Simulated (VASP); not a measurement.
Runs of VASP 6.6.1 on CaF2. The structure is that of space group Fm-3m (No. 225), or close to it. The cells are those of the table. 

```tsv
cell	gap on the mesh (eV)	pressure (GPa)	largest force (eV/Å)
a = 3.799 Å, angles 62.2°, 3 atoms	6.91	-5.8	0.15
a = 3.928 Å, angles 57.8°, 3 atoms	6.91	-5.9	0.08
a = 3.862 Å, angles 60.0°, 3 atoms	6.91	(a)	-
a = 3.895 Å, angles 58.9°, 3 atoms	6.91	-6.1	0.05
a = 3.830 Å, angles 61.1°, 3 atoms	6.91	-6.1	0.06
```

Alike in all rows: task single point; level LDA; potentials or basis VASP PAW LDA potentials, release 64 (Ca_sv, F); no spin polarisation; k mesh 6 × 6 × 6; cutoff (eV) 600; smearing gaussian 0.02 eV.

Q: Fill in the values left out.

A: (a) -6.2.

Caveats: the cell stands under tension.

A k mesh can miss the band edges.

Run times: 5 timed runs behind this (LDA single point; inputs of 3 atoms) took 20 to 50 s of wall time each (median 39 s), on one MPI rank of Intel Xeon 8259CL. Launch command: `mpirun -np 1 vasp_std > vasp.out`. The hosts were shared, so the times are rough.
